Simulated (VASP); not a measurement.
# LiNbO3 (R3c) in VASP: a series of runs

The runs below take LiNbO3 through single point, with LDA.

Program: VASP 6.6.1. These are calculated values, not measurements. Logs are shortened: lines on timing, memory, paths and dates and some standing lists are left out, and cuts for length are marked.

**1. The cell of the first run**

The structure is trigonal, space group R3c (No. 161). Conventional cell: a = 5.092 Å, b = 5.092 Å, c = 14.204 Å, α = 90.00°, β = 90.00°, γ = 120.00°. Li (site symmetry 3) has 6 O at 2.02 to 2.26 Å within 2.7 Å. Within 2.5 Å of Nb (site symmetry 3) lie 6 O at 1.90 to 2.13 Å. O (site symmetry 1) has 2 Nb at 1.90 to 2.13 Å and 2 Li at 2.02 to 2.26 Å within 2.5 Å.

**2. Single point, LDA (10.63 Å³/atom)**

The input, INCAR:

```
SYSTEM = LiNbO3
PREC = Accurate
ENCUT = 750
EDIFF = 1E-6
ISMEAR = 0
SIGMA = 0.05
LREAL = .FALSE.
LASPH = .TRUE.
NELM = 120
ALGO = Normal
ISIF = 2
LWAVE = .FALSE.
LCHARG = .FALSE.
NBANDS = 45
GGA_COMPAT = .FALSE.
```

The input, KPOINTS:

```
regular mesh
0
G
  6 6 6
  0 0 0
```

The input, POSCAR:

```
LiNbO3
1.0
    2.5458069399      1.4698223221      4.7346917468
   -2.5458069399      1.4698223221      4.7346917468
    0.0000000000     -2.9396446441      4.7346917468
Li Nb O
2 2 6
Direct
    0.2820532489      0.2820532489      0.2820532489
    0.7820532489      0.7820532489      0.7820532489
    0.9985425380      0.9985425380      0.9985425380
    0.4985425380      0.4985425380      0.4985425380
    0.1062571809      0.3667678423      0.7180491900
    0.7180491900      0.1062571809      0.3667678423
    0.3667678423      0.7180491900      0.1062571809
    0.2180491900      0.8667678423      0.6062571809
    0.8667678423      0.6062571809      0.2180491900
    0.6062571809      0.2180491900      0.8667678423
```

Potentials or basis: VASP PAW LDA potentials, release 64 (Li_sv, Nb_sv, O).

Command:

```
$ cat potpaw_LDA.64/Li_sv/POTCAR potpaw_LDA.64/Nb_sv/POTCAR potpaw_LDA.64/O/POTCAR > POTCAR
$ mpirun -np 1 vasp_std > vasp.out
```

OUTCAR:

```text
SYSTEM = LiNbO3
   PREC = Accurate
   ENCUT = 750
   EDIFF = 1E-6
   ISMEAR = 0
   LREAL = .FALSE.
   LASPH = .TRUE.
   NELM = 120
   ISIF = 2

 ion  position               nearest neighbor table
   1  0.282  0.282  0.282-   9 2.02  10 2.02   8 2.02   5 2.26   6 2.26   7 2.26
   2  0.782  0.782  0.782-   5 2.02   6 2.02   7 2.02   9 2.26  10 2.26   8 2.26
   3  0.999  0.999  0.999-   7 1.90   6 1.90   5 1.90  10 2.13   8 2.13   9 2.13
   4  0.499  0.499  0.499-   8 1.90  10 1.90   9 1.90   6 2.13   7 2.13   5 2.13
   5  0.106  0.367  0.718-   3 1.90   2 2.02   4 2.13   1 2.26
   6  0.718  0.106  0.367-   3 1.90   2 2.02   4 2.13   1 2.26
   7  0.367  0.718  0.106-   3 1.90   2 2.02   4 2.13   1 2.26
   8  0.218  0.867  0.606-   4 1.90   1 2.02   3 2.13   2 2.26
   9  0.867  0.606  0.218-   4 1.90   1 2.02   3 2.13   2 2.26
  10  0.606  0.218  0.867-   4 1.90   1 2.02   3 2.13   2 2.26

  LATTYP: Found a trigonal (rhomboedric) cell.
 ALAT       =     5.5730437439
 COS(alpha) =     0.5826542225

  Lattice vectors:

 A1 = (   2.5458069399,   1.4698223221,   4.7346917468)
 A2 = (  -2.5458069399,   1.4698223221,   4.7346917468)
 A3 = (   0.0000000000,  -2.9396446441,   4.7346917468)

Analysis of symmetry for initial positions (statically):
=====================================================================
 Subroutine PRICEL returns:
 Original cell was already a primitive cell.

 Routine SETGRP: Setting up the symmetry group for a
 trigonal (rhombohedral) supercell.

 Subroutine GETGRP returns: Found  6 space group operations
 (whereof  3 operations were pure point group operations)
 out of a pool of 12 trial point group operations.

The static configuration has the point symmetry C_3 .
 The point group associated with its full space group is C_3v.

Analysis of symmetry for dynamics (positions and initial velocities):
=====================================================================
 Subroutine PRICEL returns:
 Original cell was already a primitive cell.

 Routine SETGRP: Setting up the symmetry group for a
 trigonal (rhombohedral) supercell.

 Subroutine GETGRP returns: Found  6 space group operations
 (whereof  3 operations were pure point group operations)
 out of a pool of 12 trial point group operations.

The dynamic configuration has the point symmetry C_3 .
 The point group associated with its full space group is C_3v.

 Subroutine INISYM returns: Found  6 space group operations
 (whereof  3 operations are pure point group operations),
 and found     1 'primitive' translations

----------------------------------------------------------------------------------------

                                     Primitive cell

  volume of cell :     106.3000

  direct lattice vectors                    reciprocal lattice vectors
     2.545806940  1.469822322  4.734691747     0.196401381  0.113392390  0.070402331
    -2.545806940  1.469822322  4.734691747    -0.196401381  0.113392390  0.070402331
     0.000000000 -2.939644644  4.734691747     0.000000000 -0.226784781  0.070402331

  length of vectors
     5.573043744  5.573043744  5.573043744     0.237461207  0.237461207  0.237461207

  position of ions in fractional coordinates (direct lattice)
     0.282053249  0.282053249  0.282053249
     0.782053249  0.782053249  0.782053249
     0.998542538  0.998542538  0.998542538
     0.498542538  0.498542538  0.498542538
     0.106257181  0.366767842  0.718049190
     0.718049190  0.106257181  0.366767842
     0.366767842  0.718049190  0.106257181
     0.218049190  0.866767842  0.606257181
     0.866767842  0.606257181  0.218049190
     0.606257181  0.218049190  0.866767842

  ion indices of the primitive-cell ions
   primitive index   ion index
                 1           1
                 2           2
                 3           3
                 4           4
                 5           5
                 6           6
                 7           7
                 8           8
                 9           9
                10          10

----------------------------------------------------------------------------------------

 KPOINTS: regular mesh

Automatic generation of k-mesh.
 Grid dimensions read from file:
 generate k-points for:    6    6    6

 Generating k-lattice:

  Cartesian coordinates                     Fractional coordinates (reciprocal lattice)
     0.032733564  0.018898732  0.011733722     0.166666667  0.000000000 -0.000000000
    -0.032733564  0.018898732  0.011733722     0.000000000  0.166666667 -0.000000000
     0.000000000 -0.037797463  0.011733722     0.000000000  0.000000000  0.166666667

  Length of vectors
     0.039576868  0.039576868  0.039576868

  Shift w.r.t. Gamma in fractional coordinates (k-lattice)
     0.000000000  0.000000000  0.000000000

 Subroutine IBZKPT returns following result:
 ===========================================

 Found     32 irreducible k-points:

 Following reciprocal coordinates:
            Coordinates               Weight
  0.000000  0.000000  0.000000      1.000000
  0.166667  0.000000  0.000000      6.000000
  0.333333 -0.000000  0.000000      6.000000
  0.500000  0.000000  0.000000      3.000000
  0.166667  0.166667  0.000000      6.000000
  0.333333  0.166667  0.000000     12.000000
[... 16 lines left out ...]
  0.500000  0.500000  0.166667      6.000000
 -0.333333  0.500000  0.166667     12.000000
 [... further k-points ...]
   k-points           NKPTS =     32   k-points in BZ     NKDIM =     32   number of bands    NBANDS=     45
   number of dos      NEDOS =    301   number of ions     NIONS =     10
   total plane-waves  NPLWV = 125000
   dimension x,y,z NGX =    50 NGY =   50 NGZ =   50
   dimension x,y,z NGXF=   100 NGYF=  100 NGZF=  100
   ions per type =               2   2   6
   NGX,Y,Z   is equivalent  to a cutoff of  14.92, 14.92, 14.92 a.u.
   NGXF,Y,Z  is equivalent  to a cutoff of  29.83, 29.83, 29.83 a.u.
 SYSTEM =  LiNbO3
   PREC   = accura    normal or accurate (medium, high low for compatibility)
   ISTART =      0    job   : 0-new  1-cont  2-samecut
   ICHARG =      2    charge: 1-file 2-atom 10-const
   ISPIN  =      1    spin polarized calculation?
   LNONCOLLINEAR =      F non collinear calculations
   LSORBIT =      F    spin-orbit coupling
   LASPH  =      T    aspherical Exc in radial PAW
   ENCUT  =  750.0 eV  55.12 Ry    7.42 a.u.  12.44 12.44 12.44*2*pi/ulx,y,z
   NELM   =    120;   NELMIN=  2; NELMDL= -5     # of ELM steps
   EDIFF  = 0.1E-05   stopping-criterion for ELM
   LREAL  =      F    real-space projection
   EDIFFG = 0.1E-04   stopping-criterion for IOM
   NSW    =      0    number of steps for IOM
   IBRION =     -1    ionic relax: 0-MD 1-quasi-New 2-CG
   NFREE  =      0    steps in history (QN), initial steepest desc. (CG)
   ISIF   =      2    stress and relaxation
   ISYM   =      2    0-nonsym 1-usesym 2-fastsym
   POTIM  = 0.5000    time-step for ionic-motion
   TEBEG  =    0.0;   TEEND  =   0.0 temperature during run
   PSTRESS=    0.0 pullay stress
   NELECT =      68.0000    total number of electrons
   NUPDOWN=      -1.0000    fix difference up-down
   EMIN   =  10.00;   EMAX   =-10.00  energy-range for DOS
   EFERMI =   0.00;   METHOD = LEGACY
   ISMEAR =     0;   SIGMA  =   0.05  broadening in eV -4-tet -1-fermi 0-gaus
   EFERMI_NEDOS =   21; number of points for ismear=-14 and -15
   IALGO  =     38    algorithm
   IMIX   =      4    mixing-type and parameters
     AMIX     =   0.40;   BMIX     =  1.00
     AMIX_MAG =   1.60;   BMIX_MAG =  1.00
  volume/ion in A,a.u.               =      10.63        71.73
  Fermi-wavevector in a.u.,A,eV,Ry     =   1.410588  2.665624 27.072291  1.989757
  Thomas-Fermi vector in A             =   2.532526
   LORBIT       =      0    0 simple, 1 ext, 2 COOP (PROOUT), +10 PAW based schemes
   GGA     = CA    functional components
   LHFCALC =     F    Hartree Fock is set to
   AEXX    =    0.0000 exact exchange contribution
   IVDW    =     0    specifies the selected vdW correction
   LEPSILON=     F    determine dielectric tensor
   LRPA    =     F    only Hartree local field effects (RPA)
 non-spin polarized calculation
 Gauss-broadening in eV      SIGMA  =   0.05
  energy-cutoff  :      750.00
  volume of cell :      106.30
 maximum number of plane-waves:      4983
 NGX is ok and might be reduce to    50

 number of electron      68.0000000 magnetization

 Free energy of the ion-electron system (eV)
  ---------------------------------------------------
  ext. energy  EPLUGINS =         0.00000000
  ---------------------------------------------------
  free energy    TOTEN  =       -87.47845743 eV

  energy without entropy =      -87.47845743  energy(sigma->0) =      -87.47845743

 E-fermi :   3.6334     XC(G=0): -11.3491

 val. band max:        3.3086181772   @ k =   0.1667   0.1667   0.1667
 cond. band min:       6.5883888160   @ k =   0.0000   0.0000   0.0000
 fundamental gap:      3.2797706388
 Fermi energy:         3.6333957704

 k-point     1 :       0.0000    0.0000    0.0000
  band No.  band energies     occupation
      1     -50.6593      2.00000
      2     -50.6444      2.00000
      3     -38.0228      2.00000
      4     -38.0196      2.00000
      5     -27.1038      2.00000
      6     -27.1038      2.00000
[... 37 lines left out ...]
     44      13.0228      0.00000
     45      13.0427      0.00000

 k-point     2 :       0.1667    0.0000    0.0000
  band No.  band energies     occupation
      1     -50.6583      2.00000
      2     -50.6454      2.00000
      3     -38.0227      2.00000
      4     -38.0198      2.00000
      5     -27.0960      2.00000
      6     -27.0946      2.00000
[... 1048 lines left out ...]
 k-point    24 :      -0.3333    0.5000    0.1667
  band No.  band energies     occupation
      1     -50.6530      2.00000
      2     -50.6505      2.00000
      3     -38.0217      2.00000
      4     -38.0210      2.00000
      5     -27.1090      2.00000
      6     -27.1068      2.00000
[... 37 lines left out ...]
     44      12.6204      0.00000
     45      13.5829      0.00000

 [... further k-points ...]

------------------------ aborting loop because EDIFF is reached ----------------------------------------

  FORCE on cell =-STRESS in cart. coord.  units (eV):
  Direction    XX          YY          ZZ          XY          YZ          ZX
  --------------------------------------------------------------------------------------
  -------------------------------------------------------------------------------------
  Total       -5.2404963     -5.2404963     -8.2273646     -0.0000000     -0.0000000     -0.0000000
  in kB      -78.9859297    -78.9859297   -124.0046754     -0.0000000     -0.0000000     -0.0000000
  external PRESSURE =     -93.9921782 kB  Pullay stress =       0.0000000 kB

 VOLUME and BASIS-vectors are now :
 -----------------------------------------------------------------------------
  energy-cutoff  :      750.00
  volume of cell :      106.30
      direct lattice vectors                 reciprocal lattice vectors
     2.545806940  1.469822322  4.734691747     0.196401381  0.113392390  0.070402331
    -2.545806940  1.469822322  4.734691747    -0.196401381  0.113392390  0.070402331
     0.000000000 -2.939644644  4.734691747     0.000000000 -0.226784781  0.070402331

 POSITION                                       TOTAL-FORCE (eV/Angst)
 -----------------------------------------------------------------------------------
      0.00000      0.00000      4.00631         0.000000      0.000000      0.029076
      0.00000      0.00000     11.10834         0.000000      0.000000      0.029076
      0.00000      0.00000     14.18337         0.000000      0.000000      0.254526
      0.00000      0.00000      7.08134         0.000000      0.000000      0.254526
     -0.66321     -1.41555      5.63937         0.316300     -0.331963     -0.094534
      1.55750      0.13342      5.63937         0.129338      0.439906     -0.094534
     -0.89429      1.28213      5.63937        -0.445639     -0.107943     -0.094534
     -1.65151     -0.18769      8.00672         0.445639     -0.107943     -0.094534
      0.66321      1.52410      8.00672        -0.316300     -0.331963     -0.094534
      0.98830     -1.33641      8.00672        -0.129338      0.439906     -0.094534
 -----------------------------------------------------------------------------------
    total drift:                                0.000000      0.000000     -0.000603

  FREE ENERGIE OF THE ION-ELECTRON SYSTEM (eV)
  ---------------------------------------------------
  free  energy   TOTEN  =       -87.4784574290 eV

  energy  without entropy=      -87.4784574290  energy(sigma->0) =      -87.47845743
```

It took 11 min on 1 thread of Oxide Virtual Turin-like, shared host; peak memory 0.38 GiB.

Results:

| Quantity | Value |
| --- | --- |
| Free energy | -87.4785 eV |
| Pressure | -9.4 GPa |
| Largest force | 0.468 eV/Å |
| Band gap on the k mesh | 3.28 eV (least direct gap 3.29 eV) |

Forces on the atoms (eV/Å):
```
Li   0.000  0.000  0.029
Li   0.000  0.000  0.029
Nb   0.000  0.000  0.255
Nb   0.000  0.000  0.255
O    0.316 -0.332 -0.095
O    0.129  0.440 -0.095
O   -0.446 -0.108 -0.095
O    0.446 -0.108 -0.095
O   -0.316 -0.332 -0.095
O   -0.129  0.440 -0.095
```

Levels at points of the mesh, in eV from the valence-band top:
```tsv
k point	band 30	band 31	band 32	band 33	band 34	band 35	band 36	band 37	band 38	band 39
(0.00, 0.00, 0.00)	-0.62	-0.62	-0.60	-0.01	-0.01	3.28	3.28	3.81	4.86	4.86
(0.50, 0.00, 0.00)	-0.51	-0.34	-0.34	-0.23	-0.23	3.66	3.66	4.49	4.49	4.68
(0.50, 0.50, 0.00)	-1.01	-0.73	-0.71	-0.46	-0.22	3.37	3.84	4.34	4.34	5.01
(0.50, 0.50, 0.50)	-0.73	-0.27	-0.27	-0.27	-0.27	4.49	4.49	4.60	4.60	4.60
```

Caveat: the cell stands under tension. A k mesh can miss the band edges.

**3. Single point, LDA (10.63 Å³/atom)**

The input, INCAR:

```
SYSTEM = LiNbO3
PREC = Accurate ; ENCUT = 750
EDIFF = 1E-6 ; ISMEAR = 0
SIGMA = 0.05 ; LREAL = .False.
LASPH = .True. ; NELM = 120
ALGO = Normal ; ISIF = 2
LWAVE = .False. ; LCHARG = .True.
LELF = .True. ; LVHAR = .True.
NBANDS = 45 ; GGA_COMPAT = .False.
```

The input, KPOINTS:

```
regular mesh
0
Gamma
  6 6 6
  0 0 0
```

Edit POSCAR of step 2 so:

```diff
@@ -2,5 +2,5 @@
 1.0
-    2.5458069399      1.4698223221      4.7346917468
-   -2.5458069399      1.4698223221      4.7346917468
-    0.0000000000     -2.9396446441      4.7346917468
+    2.5731524092      1.4856102361      4.6345932051
+   -2.5731524092      1.4856102361      4.6345932051
+    0.0000000000     -2.9712204722      4.6345932051
 Li Nb O
```

Potentials or basis: VASP PAW LDA potentials, release 64 (Li_sv, Nb_sv, O).

Command:

```
$ cat potpaw_LDA.64/Li_sv/POTCAR potpaw_LDA.64/Nb_sv/POTCAR potpaw_LDA.64/O/POTCAR > POTCAR
$ mpirun -np 1 vasp_std > vasp.out
```

Run time: 13 min. Hardware: 1 thread of Oxide Virtual Turin-like, shared host; peak memory 0.37 GiB.

Results (log left out):

```yaml
Free_energy: -87.5024 eV
Pressure: -9.9 GPa
Largest_force: 0.535 eV/Å
Band_gap_on_the_k_mesh: 3.30 eV (least direct gap 3.32 eV)
```

Forces in eV/Å, atoms in the order of the input:
```
Li   0.000  0.000 -0.009
Li   0.000  0.000 -0.009
Nb   0.000  0.000  0.255
Nb   0.000  0.000  0.255
O    0.403 -0.342 -0.082
O    0.095  0.520 -0.082
O   -0.498 -0.178 -0.082
O    0.498 -0.178 -0.082
O   -0.403 -0.342 -0.082
O   -0.095  0.520 -0.082
```

Stress tensor (GPa, compression positive):
```
-10.27   0.00   0.00
  0.00 -10.27   0.00
  0.00   0.00  -9.15
```

Levels at points of the mesh, in eV from the valence-band top:
```csv
k point,band 32,band 33,band 34,band 35,band 36,band 37
"(0.00, 0.00, 0.00)",-0.52,-0.02,-0.02,3.30,3.30,3.71
"(0.50, 0.00, 0.00)",-0.30,-0.19,-0.19,3.69,3.69,4.49
"(0.50, 0.50, 0.00)",-0.63,-0.46,-0.23,3.37,3.84,4.31
"(0.50, 0.50, 0.50)",-0.29,-0.29,-0.29,4.41,4.41,4.61
```

Caveat: the cell stands under tension. A k mesh can miss the band edges.

**4. Single point, LDA (10.79 Å³/atom)**

This run uses another cell than the first one, of 10.79 Å³/atom.

The input, INCAR:

```
PREC     = Accurate       # precision mode
ENCUT    = 750            # plane-wave cutoff, eV
EDIFF    = 1E-6           # SCF threshold, eV
ISMEAR   = 0              # smearing method
SIGMA    = 0.05           # smearing width, eV
LREAL    = False          # projectors in reciprocal space
LASPH    = True           # aspherical terms in the spheres
NELM     = 120            # most SCF steps
ALGO     = Normal         # electronic algorithm
ISIF     = 2              # what is computed and relaxed
LWAVE    = False          # write WAVECAR
LCHARG   = False          # write CHGCAR
NBANDS   = 45             # bands
GGA_COMPAT= False
```

The input, KPOINTS:

```
regular mesh
0
Gamma
  6 6 6
```

Edit POSCAR of step 3 so:

```diff
@@ -2,5 +2,5 @@
 1.0
-    2.5731524092      1.4856102361      4.6345932051
-   -2.5731524092      1.4856102361      4.6345932051
-    0.0000000000     -2.9712204722      4.6345932051
+    2.5451114006      1.4694207522      4.8099211989
+   -2.5451114006      1.4694207522      4.8099211989
+    0.0000000000     -2.9388415044      4.8099211989
 Li Nb O
```

Command:

```
$ cat potpaw_LDA.64/Li_sv/POTCAR potpaw_LDA.64/Nb_sv/POTCAR potpaw_LDA.64/O/POTCAR > POTCAR
$ mpirun -np 1 vasp_std > vasp.out
```

Run time: 8.6 min. Hardware: 1 thread of Oxide Virtual Turin-like, shared host; peak memory 0.38 GiB.

The run converged. Its results:

- Free energy: -87.3319 eV
- Pressure: -12.0 GPa
- Largest force: 0.614 eV/Å
- Band gap on the k mesh: 3.20 eV

Forces on the atoms (eV/Å):
```
Li   0.000  0.000  0.036
Li   0.000  0.000  0.036
Nb   0.000  0.000  0.399
Nb   0.000  0.000  0.399
O    0.396 -0.445 -0.145
O    0.187  0.566 -0.145
O   -0.584 -0.121 -0.145
O    0.584 -0.121 -0.145
O   -0.396 -0.445 -0.145
O   -0.187  0.566 -0.145
```

Stress tensor (GPa, compression positive):
```
 -9.69   0.00   0.00
  0.00  -9.69   0.00
  0.00   0.00 -16.61
```

Levels at points of the mesh, in eV from the valence-band top:
```csv
k point,band 30,band 31,band 32,band 33,band 34,band 35,band 36,band 37,band 38,band 39
"(0.00, 0.00, 0.00)",-0.63,-0.61,-0.61,0.00,0.00,3.20,3.20,3.77,4.76,4.76
"(0.50, 0.00, 0.00)",-0.54,-0.37,-0.37,-0.24,-0.24,3.57,3.57,4.39,4.39,4.57
"(0.50, 0.50, 0.00)",-1.04,-0.75,-0.72,-0.47,-0.22,3.29,3.75,4.22,4.25,4.88
"(0.50, 0.50, 0.50)",-0.75,-0.26,-0.26,-0.26,-0.26,4.43,4.43,4.49,4.49,4.49
```

Caveat: the stress differs along the axes, from -17 to -10 GPa.

**5. The runs side by side**

| cell | gap on the mesh (eV) | pressure (GPa) | largest force (eV/Å) |
| --- | --- | --- | --- |
| a = 5.573 Å, angles 54.4°, 10 atoms | 3.28 | -9.4 | 0.47 |
| a = 5.505 Å, angles 55.7°, 10 atoms | 3.30 | -9.9 | 0.53 |
| a = 5.637 Å, angles 53.7°, 10 atoms | 3.20 | -12.0 | 0.61 |

Alike in all rows: task single point; level LDA; potentials or basis VASP PAW LDA potentials, release 64 (Li_sv, Nb_sv, O); no spin polarisation; k mesh 6 × 6 × 6; cutoff (eV) 750; smearing gaussian 0.05 eV.

Caveats: the cell stands under tension (at least some runs); the stress differs along the axes, from -17 to -10 GPa (at least some runs).

Absolute energies hang on the potentials; compare differences alone.
